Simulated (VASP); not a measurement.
# Tl2Zn (R-3m) in VASP: single point with PBE

Aim: the single point of Tl2Zn with PBE.

All numbers are computed with VASP 6.6.1; they aren't measurements. Logs are shortened: lines on timing, memory, paths and dates and some standing lists are left out, and cuts for length are marked.

**1. The cell of the first run**

The structure is trigonal, space group R-3m (No. 166). Conventional cell: a = 4.364 Å, b = 4.364 Å, c = 15.631 Å, α = 90.00°, β = 90.00°, γ = 120.00°. Zn (site symmetry -3m) has 8 Tl at 2.92 to 3.74 Å within 3.8 Å. Within 3.9 Å of Tl (site symmetry 3m) lie 4 Zn at 2.92 to 3.74 Å and 6 Tl at 3.39 to 3.87 Å.

The cell was generated, and may not be a known phase.

**2. Single point, PBE**

INCAR

```
PREC = Accurate
ENCUT = 500
EDIFF = 1E-6
ISMEAR = 0
SIGMA = 0.2
LREAL = False
LASPH = True
NELM = 120
ALGO = Normal
ISIF = 2
LWAVE = False
LCHARG = False
GGA = PE
NBANDS = 26
GGA_COMPAT = False
```

KPOINTS

```
Automatic mesh
0
Gamma
  6 6 6
```

POSCAR

```
Tl2Zn
1.0
    2.1820601401      1.2598130093      5.2104430647
   -2.1820601401      1.2598130093      5.2104430647
    0.0000000000     -2.5196260186      5.2104430647
Zn Tl
1 2
Direct
    0.0000000000      0.0000000000      0.0000000000
    0.2393943466      0.2393943466      0.2393943466
    0.7606056534      0.7606056534      0.7606056534
```

Potentials or basis: VASP PAW PBE potentials, release 64 (Zn, Tl_d).

Command:

```sh
> cat potpaw_PBE.64/Zn/POTCAR potpaw_PBE.64/Tl_d/POTCAR > POTCAR
> mpirun -np 1 vasp_std > vasp.out
```

OUTCAR:

```text
PREC = Accurate
   ENCUT = 500
   EDIFF = 1E-6
   ISMEAR = 0
   LREAL = False
   LASPH = True
   NELM = 120
   ISIF = 2
   GGA = PE

 ion  position               nearest neighbor table
   1  0.000  0.000  0.000-   3 2.92   3 2.92   2 2.92   2 2.92   3 2.92   2 2.92
   2  0.239  0.239  0.239-   1 2.92   1 2.92   1 2.92   3 3.39   3 3.39   3 3.39   3 3.87   3 3.87
                             3 3.87
   3  0.761  0.761  0.761-   1 2.92   1 2.92   1 2.92   2 3.39   2 3.39   2 3.39   2 3.87   2 3.87
                             2 3.87

  LATTYP: Found a trigonal (rhomboedric) cell.
 ALAT       =     5.7876793453
 COS(alpha) =     0.7157146342

  Lattice vectors:

 A1 = (   2.1820601401,   1.2598130093,   5.2104430647)
 A2 = (  -2.1820601401,   1.2598130093,   5.2104430647)
 A3 = (   0.0000000000,  -2.5196260186,   5.2104430647)

Analysis of symmetry for initial positions (statically):
=====================================================================
 Subroutine PRICEL returns:
 Original cell was already a primitive cell.

 Routine SETGRP: Setting up the symmetry group for a
 trigonal (rhombohedral) supercell.

 Subroutine GETGRP returns: Found 12 space group operations
 (whereof 12 operations were pure point group operations)
 out of a pool of 12 trial point group operations.

The static configuration has the point symmetry D_3d.

Analysis of symmetry for dynamics (positions and initial velocities):
=====================================================================
 Subroutine PRICEL returns:
 Original cell was already a primitive cell.

 Routine SETGRP: Setting up the symmetry group for a
 trigonal (rhombohedral) supercell.

 Subroutine GETGRP returns: Found 12 space group operations
 (whereof 12 operations were pure point group operations)
 out of a pool of 12 trial point group operations.

The dynamic configuration has the point symmetry D_3d.

 Subroutine INISYM returns: Found 12 space group operations
 (whereof 12 operations are pure point group operations),
 and found     1 'primitive' translations

----------------------------------------------------------------------------------------

                                     Primitive cell

  volume of cell :      85.9407

  direct lattice vectors                    reciprocal lattice vectors
     2.182060140  1.259813009  5.210443065     0.229141255  0.132294766  0.063974086
    -2.182060140  1.259813009  5.210443065    -0.229141255  0.132294766  0.063974086
     0.000000000 -2.519626019  5.210443065     0.000000000 -0.264589531  0.063974086

  length of vectors
     5.787679345  5.787679345  5.787679345     0.272213709  0.272213709  0.272213709

  position of ions in fractional coordinates (direct lattice)
     0.000000000  0.000000000  0.000000000
     0.239394347  0.239394347  0.239394347
     0.760605653  0.760605653  0.760605653

  ion indices of the primitive-cell ions
   primitive index   ion index
                 1           1
                 2           2
                 3           3

----------------------------------------------------------------------------------------

 KPOINTS: Automatic mesh

Automatic generation of k-mesh.
 Grid dimensions read from file:
 generate k-points for:    6    6    6

 Generating k-lattice:

  Cartesian coordinates                     Fractional coordinates (reciprocal lattice)
     0.038190209  0.022049128  0.010662348     0.166666667 -0.000000000  0.000000000
    -0.038190209  0.022049128  0.010662348    -0.000000000  0.166666667  0.000000000
     0.000000000 -0.044098255  0.010662348     0.000000000  0.000000000  0.166666667

  Length of vectors
     0.045368952  0.045368952  0.045368952

  Shift w.r.t. Gamma in fractional coordinates (k-lattice)
     0.000000000  0.000000000  0.000000000

 Subroutine IBZKPT returns following result:
 ===========================================

 Found     32 irreducible k-points:

 Following reciprocal coordinates:
            Coordinates               Weight
  0.000000  0.000000  0.000000      1.000000
  0.166667  0.000000 -0.000000      6.000000
  0.333333  0.000000  0.000000      6.000000
  0.500000  0.000000  0.000000      3.000000
  0.166667  0.166667 -0.000000      6.000000
  0.333333  0.166667  0.000000     12.000000
[... 16 lines left out ...]
  0.500000  0.500000  0.166667      6.000000
 -0.333333  0.500000  0.166667     12.000000
 [... further k-points ...]
   k-points           NKPTS =     32   k-points in BZ     NKDIM =     32   number of bands    NBANDS=     26
   number of dos      NEDOS =    301   number of ions     NIONS =      3
   total plane-waves  NPLWV =  74088
   dimension x,y,z NGX =    42 NGY =   42 NGZ =   42
   dimension x,y,z NGXF=    84 NGYF=   84 NGZF=   84
   ions per type =               1   2
   NGX,Y,Z   is equivalent  to a cutoff of  12.06, 12.06, 12.06 a.u.
   NGXF,Y,Z  is equivalent  to a cutoff of  24.13, 24.13, 24.13 a.u.
 SYSTEM =  unknown system
   PREC   = accura    normal or accurate (medium, high low for compatibility)
   ISTART =      0    job   : 0-new  1-cont  2-samecut
   ICHARG =      2    charge: 1-file 2-atom 10-const
   ISPIN  =      1    spin polarized calculation?
   LNONCOLLINEAR =      F non collinear calculations
   LSORBIT =      F    spin-orbit coupling
   LASPH  =      T    aspherical Exc in radial PAW
   ENCUT  =  500.0 eV  36.75 Ry    6.06 a.u.  10.55 10.55 10.55*2*pi/ulx,y,z
   NELM   =    120;   NELMIN=  2; NELMDL= -5     # of ELM steps
   EDIFF  = 0.1E-05   stopping-criterion for ELM
   LREAL  =      F    real-space projection
   EDIFFG = 0.1E-04   stopping-criterion for IOM
   NSW    =      0    number of steps for IOM
   IBRION =     -1    ionic relax: 0-MD 1-quasi-New 2-CG
   NFREE  =      0    steps in history (QN), initial steepest desc. (CG)
   ISIF   =      2    stress and relaxation
   ISYM   =      2    0-nonsym 1-usesym 2-fastsym
   POTIM  = 0.5000    time-step for ionic-motion
   TEBEG  =    0.0;   TEEND  =   0.0 temperature during run
   PSTRESS=    0.0 pullay stress
   NELECT =      38.0000    total number of electrons
   NUPDOWN=      -1.0000    fix difference up-down
   EMIN   =  10.00;   EMAX   =-10.00  energy-range for DOS
   EFERMI =   0.00;   METHOD = LEGACY
   ISMEAR =     0;   SIGMA  =   0.20  broadening in eV -4-tet -1-fermi 0-gaus
   EFERMI_NEDOS =   21; number of points for ismear=-14 and -15
   IALGO  =     38    algorithm
   IMIX   =      4    mixing-type and parameters
     AMIX     =   0.40;   BMIX     =  1.00
     AMIX_MAG =   1.60;   BMIX_MAG =  1.00
  volume/ion in A,a.u.               =      28.65       193.32
  Fermi-wavevector in a.u.,A,eV,Ry     =   1.247201  2.356868 21.164004  1.555510
  Thomas-Fermi vector in A             =   2.381344
   LORBIT       =      0    0 simple, 1 ext, 2 COOP (PROOUT), +10 PAW based schemes
   GGA     = PE    functional components
   LHFCALC =     F    Hartree Fock is set to
   AEXX    =    0.0000 exact exchange contribution
   IVDW    =     0    specifies the selected vdW correction
   LEPSILON=     F    determine dielectric tensor
   LRPA    =     F    only Hartree local field effects (RPA)
 non-spin polarized calculation
 Gauss-broadening in eV      SIGMA  =   0.20
  energy-cutoff  :      500.00
  volume of cell :       85.94
 maximum number of plane-waves:      2202
   NGX = 21   NGY = 21   NGZ = 21

 number of electron      38.0000005 magnetization

 Free energy of the ion-electron system (eV)
  ---------------------------------------------------
  ext. energy  EPLUGINS =         0.00000000
  ---------------------------------------------------
  free energy    TOTEN  =        -5.09652364 eV

  energy without entropy =       -5.06920473  energy(sigma->0) =       -5.08286419

 E-fermi :   4.2813     XC(G=0):  -9.5548

 val. band max:        4.2800053764   @ k =  -0.3333   0.5000   0.1667
 cond. band min:       4.3945399003   @ k =   0.5000   0.1667   0.0000
 fundamental gap:      0.1145345239
 Fermi energy:         4.2812949732

 k-point     1 :       0.0000    0.0000    0.0000
  band No.  band energies     occupation
      1      -7.3885      2.00000
      2      -7.3885      2.00000
      3      -7.2899      2.00000
      4      -7.2823      2.00000
      5      -7.2823      2.00000
      6      -7.0753      2.00000
[... 18 lines left out ...]
     25      10.8028      0.00000
     26      10.8029      0.00000

 k-point     2 :       0.1667    0.0000   -0.0000
  band No.  band energies     occupation
      1      -7.3645      2.00000
      2      -7.3587      2.00000
      3      -7.2930      2.00000
      4      -7.2615      2.00000
      5      -7.2553      2.00000
      6      -7.0792      2.00000
[... 18 lines left out ...]
     25      10.9252      0.00000
     26      11.4499      0.00000

 k-point     3 :       0.3333    0.0000    0.0000
  band No.  band energies     occupation
      1      -7.2959      2.00000
      2      -7.2900      2.00000
      3      -7.2877      2.00000
      4      -7.2068      2.00000
      5      -7.1920      2.00000
      6      -7.1044      2.00000
[... 18 lines left out ...]
     25      10.9793      0.00000
     26      13.1638      0.00000

 k-point     4 :       0.5000    0.0000    0.0000
  band No.  band energies     occupation
      1      -7.2630      2.00000
      2      -7.2483      2.00000
      3      -7.2098      2.00000
      4      -7.2085      2.00000
      5      -7.1478      2.00000
      6      -7.1251      2.00000
[... 18 lines left out ...]
     25       9.3701      0.00000
     26      15.3240      0.00000
[... 496 lines left out ...]
      1      -7.3531      2.00000
      2      -7.3245      2.00000
      3      -7.2612      2.00000
      4      -7.1800      2.00000
      5      -7.1521      2.00000
      6      -7.1219      2.00000
[... 18 lines left out ...]
     25      12.1897      0.00000
     26      13.0488      0.00000

 k-point    23 :       0.5000    0.5000    0.1667
  band No.  band energies     occupation
      1      -7.3523      2.00000
      2      -7.3436      2.00000
      3      -7.3339      2.00000
      4      -7.1822      2.00000
      5      -7.1592      2.00000
      6      -7.0970      2.00000
[... 18 lines left out ...]
     25      11.9013      0.00000
     26      12.1291      0.00000

 k-point    24 :      -0.3333    0.5000    0.1667
  band No.  band energies     occupation
      1      -7.3590      2.00000
      2      -7.3410      2.00000
      3      -7.3118      2.00000
      4      -7.2049      2.00000
      5      -7.1366      2.00000
      6      -7.1004      2.00000
[... 18 lines left out ...]
     25      11.9133      0.00000
     26      12.7420      0.00000

 [... further k-points ...]

------------------------ aborting loop because EDIFF is reached ----------------------------------------

  FORCE on cell =-STRESS in cart. coord.  units (eV):
  Direction    XX          YY          ZZ          XY          YZ          ZX
  --------------------------------------------------------------------------------------
  -------------------------------------------------------------------------------------
  Total        0.2791036      0.2791036      0.0332941      0.0000000      0.0000000      0.0000000
  in kB        5.2032814      5.2032814      0.6206962      0.0000000      0.0000000      0.0000000
  external PRESSURE =       3.6757530 kB  Pullay stress =       0.0000000 kB

 VOLUME and BASIS-vectors are now :
 -----------------------------------------------------------------------------
  energy-cutoff  :      500.00
  volume of cell :       85.94
      direct lattice vectors                 reciprocal lattice vectors
     2.182060140  1.259813009  5.210443065     0.229141255  0.132294766  0.063974086
    -2.182060140  1.259813009  5.210443065    -0.229141255  0.132294766  0.063974086
     0.000000000 -2.519626019  5.210443065     0.000000000 -0.264589531  0.063974086

 POSITION                                       TOTAL-FORCE (eV/Angst)
 -----------------------------------------------------------------------------------
      0.00000      0.00000      0.00000         0.000000     -0.000000     -0.000000
      0.00000      0.00000      3.74205         0.000000      0.000000     -0.061643
      0.00000      0.00000     11.88928         0.000000      0.000000      0.061643
 -----------------------------------------------------------------------------------
    total drift:                                0.000000      0.000000     -0.000000

  FREE ENERGIE OF THE ION-ELECTRON SYSTEM (eV)
  ---------------------------------------------------
  free  energy   TOTEN  =        -5.0965236442 eV

  energy  without entropy=       -5.0692047273  energy(sigma->0) =       -5.08286419
```

Run time: 2.1 min. Hardware: 1 thread of Intel Xeon (Emerald Rapids), shared host; peak memory 0.28 GiB.

What came out:

- Free energy: -5.0965 eV
- Pressure: 0.4 GPa
- Largest force: 0.062 eV/Å
- Band gap on the k mesh: zero (bands 19 and 20 overlap by 4.12 eV)

Forces in eV/Å, atoms in the order of the input:
```
Zn   0.000  0.000  0.000
Tl   0.000  0.000 -0.062
Tl   0.000  0.000  0.062
```

Stress tensor (GPa, compression positive):
```
0.52 0.00 0.00
0.00 0.52 0.00
0.00 0.00 0.06
```

Levels at points of the mesh, in eV from the Fermi level:
| k point | band 16 | band 17 | band 18 | band 19 | band 20 | band 21 | band 22 | band 23 |
| --- | --- | --- | --- | --- | --- | --- | --- | --- |
| (0.00, 0.00, 0.00) | -7.10 | -4.19 | -2.20 | 3.03 | 3.03 | 3.49 | 3.49 | 3.82 |
| (0.50, 0.00, 0.00) | -6.23 | -6.20 | -2.12 | -0.89 | 1.37 | 1.74 | 2.22 | 2.32 |
| (0.50, 0.50, 0.00) | -6.58 | -4.72 | -4.08 | -2.15 | -0.08 | 2.28 | 3.97 | 5.78 |
| (0.50, 0.50, 0.50) | -7.10 | -7.01 | 1.24 | 2.40 | 2.40 | 3.39 | 4.18 | 4.18 |

Caveat: spin-orbit coupling is left out, which moves the levels of the heavy elements.

The gap in the log of VASP goes by the Fermi energy; the results here count the filled bands.